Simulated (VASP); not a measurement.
Input of a VASP 6.6.1 run:

INCAR

```
SYSTEM = BaZn2O6
  ALGO = Normal
  EDIFF = 1E-6
  ENCUT = 520
  GGA = PE
  ISIF = 2
  ISMEAR = 0
  LASPH = .True.
  LCHARG = .True.
  LELF = .True.
  LREAL = .False.
  LVHAR = .True.
  LWAVE = .False.
  NBANDS = 45
  NELM = 60
  PREC = Accurate
  SIGMA = 0.1
```

File KPOINTS:

```
k-points
0
Gamma
  4 4 4
  0 0 0
```

File POSCAR:

```
BaZn2O6
1.0
    0.0000000000      4.1487700200      4.1487700200
    4.1487700200      0.0000000000      4.1487700200
    4.1487700200      4.1487700200      0.0000000000
Ba Zn O
1 2 6
Direct
    0.0000000000      0.0000000000      0.0000000000
    0.7500000000      0.7500000000      0.7500000000
    0.2500000000      0.2500000000      0.2500000000
    0.5000000000      0.0000000000      0.0000000000
    0.0000000000      0.5000000000      0.5000000000
    0.0000000000      0.5000000000      0.0000000000
    0.5000000000      0.0000000000      0.5000000000
    0.0000000000      0.0000000000      0.5000000000
    0.5000000000      0.5000000000      0.0000000000
```

Potentials or basis: VASP PAW PBE potentials, release 64 (Ba_sv, Zn, O).

Run with:

```sh
$ cat potpaw_PBE.64/Ba_sv/POTCAR potpaw_PBE.64/Zn/POTCAR potpaw_PBE.64/O/POTCAR > POTCAR
$ mpirun -np 1 vasp_std > vasp.out
```

Estimate the pressure.

-7.8 GPa.

Estimate the band gap on the k mesh.

zero (bands 35 and 36 overlap by 0.58 eV).

Caveat: the cell differs from its parent crystal (atoms taken out); the cell stands under tension; spin-orbit coupling is left out, which moves the levels of the heavy elements.

The PBE single point behind this (9 atoms in its input) took 2.3 min (wall time) on one MPI rank of Intel Xeon 8481C. The host was shared with other jobs.
